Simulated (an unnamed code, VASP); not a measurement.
**CrPb7S8: VASP beside the unnamed code**

```
CELL_PARAMETERS angstrom
0.00000 5.92370 5.92370
5.92370 0.00000 5.92370
5.92370 5.92370 0.00000
ATOMIC_POSITIONS crystal
Cr 0.00000 0.00000 0.00000
Pb 0.00000 0.00000 0.50000
Pb 0.00000 0.50000 0.00000
Pb 0.00000 0.50000 0.50000
Pb 0.50000 0.00000 0.00000
Pb 0.50000 0.00000 0.50000
Pb 0.50000 0.50000 0.00000
Pb 0.50000 0.50000 0.50000
S 0.25000 0.25000 0.25000
S 0.23685 0.23685 0.76315
S 0.23685 0.76315 0.23685
S 0.23685 0.76315 0.76315
S 0.76315 0.23685 0.23685
S 0.76315 0.23685 0.76315
S 0.76315 0.76315 0.23685
S 0.75000 0.75000 0.75000
```

Alike in both runs: functional PBEsol; k mesh 3 × 3 × 3; occupations gaussian, width 0.05 eV; collinear spin; Hubbard terms Cr d U = 3.0 eV.

The unnamed code relaxed the structure, and its values are those at the end. VASP's run is a single point on that final structure, the one shown.

|  | VASP | unnamed code |
| --- | --- | --- |
| version | VASP 6.6.1 | unnamed code |
| potentials or method | VASP PAW PBE potentials, release 64 (Cr_pv, Pb_d, S) | scalar-relativistic, plane waves, PAW |
| plane-wave cutoff (eV) | 520 | 420 |
| valence electrons in the cell | 158 | 160 |

The unnamed code gave:

- gap on the k mesh at the Fermi level (eV): none
- pressure (GPa): -3.3
- rms of the force components (eV/Å): 0.007
- net moment per atom (μB): 0.26
- size of the moment on the site where the two differ most (μB): 3.96

What did VASP give for the same quantities?

gap on the k mesh at the Fermi level (eV): none; pressure (GPa): -3.3; rms of the force components (eV/Å): 0.023; net moment per atom (μB): 0.25; size of the moment on the site where the two differ most (μB): 3.93.

VASP's potentials were made for PBE, not for PBEsol. Site moments also hang on the region over which each program counts them. The programs project onto different local orbitals, so the same U acts differently, and such runs can settle in different states. A gap of «none» marks a metal or a gap that the smearing closes. VASP's potentials hold 158 valence electrons a cell and the unnamed code's 160, so a difference there can come from the potentials and not from the codes. The unnamed code's warnings: filled band counts differ across k points, stress scf threshold loose.

Neither program's run includes spin-orbit coupling.

Cost of the runs:

|  | VASP | unnamed code |
| --- | --- | --- |
| wall time | not given | 11 s |
| run on | 4 cores (one MPI rank each) | 8 threads |
| processor | AMD EPYC 9R45 (Zen 5) | Arm Neoverse V2 |
| launch command | `mpirun -np 4 vasp_std > vasp.out` | `dft run input.yaml --threads 8 --pin off --max-ram 14336MiB --backend cpu --events-out ev --progress --plain --runs-dir out` |

Each run was timed once on a host shared with other jobs, which can slow it. The unnamed code's time covers its whole relaxation, of 3 steps. The unnamed code was a development build. These times show the scale of the cost.
